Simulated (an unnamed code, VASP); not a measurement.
## BeCd2Se3 in VASP and in the unnamed code

```
Be Cd Se
1.0
     4.47104    0.00000    0.00000
     0.00000    4.47104    0.00000
     0.00000    0.00000    6.73479
Be Cd Se
1 2 3
Cartesian
  0.0000 0.0000 4.2579
  2.2355 2.2355 0.1944
  2.2355 2.2355 2.9621
  0.0000 0.0000 2.0755
  2.2355 0.0000 5.1714
  0.0000 2.2355 5.1714
```

Alike in both runs: functional PBE; k mesh 8 × 8 × 6; occupations gaussian, width 0.1 eV; no spin polarisation.

The unnamed code relaxed the structure, and its values are those at the end. VASP's run is a single point on that final structure, the one shown.

```csv
,VASP,unnamed code
version,VASP 6.6.1,unnamed code
potentials or method,"VASP PAW PBE potentials, release 64 (Be, Cd, Se)","scalar-relativistic, plane waves, PAW"
plane-wave cutoff (eV),520,420
valence electrons in the cell,44,90
```

VASP gave:

- gap on the k mesh at the Fermi level (eV): none
- pressure (GPa): 0.2
- rms of the force components (eV/Å): 0.009

Problem. What did the unnamed code give for the same quantities?

Solution. gap on the k mesh at the Fermi level (eV): none; pressure (GPa): 0.0; rms of the force components (eV/Å): 0.003.

A gap of «none» marks a metal or a gap that the smearing closes. VASP's potentials hold 44 valence electrons a cell and the unnamed code's 90, so a difference there can come from the potentials and not from the codes.

Time and hardware:

- unnamed code: 100 s of wall time on 1 thread of an Intel Xeon 6975P-C (Granite Rapids), started by `dft run input.yaml --threads 1 --pin off --max-ram 2560MiB --backend cpu --events-out ev --progress --plain --runs-dir out`.

Each time is that of a single run on a shared host, so it is rough. The unnamed code's time covers its whole relaxation, of 6 steps. The unnamed code was a development build. These times show the scale of the cost.
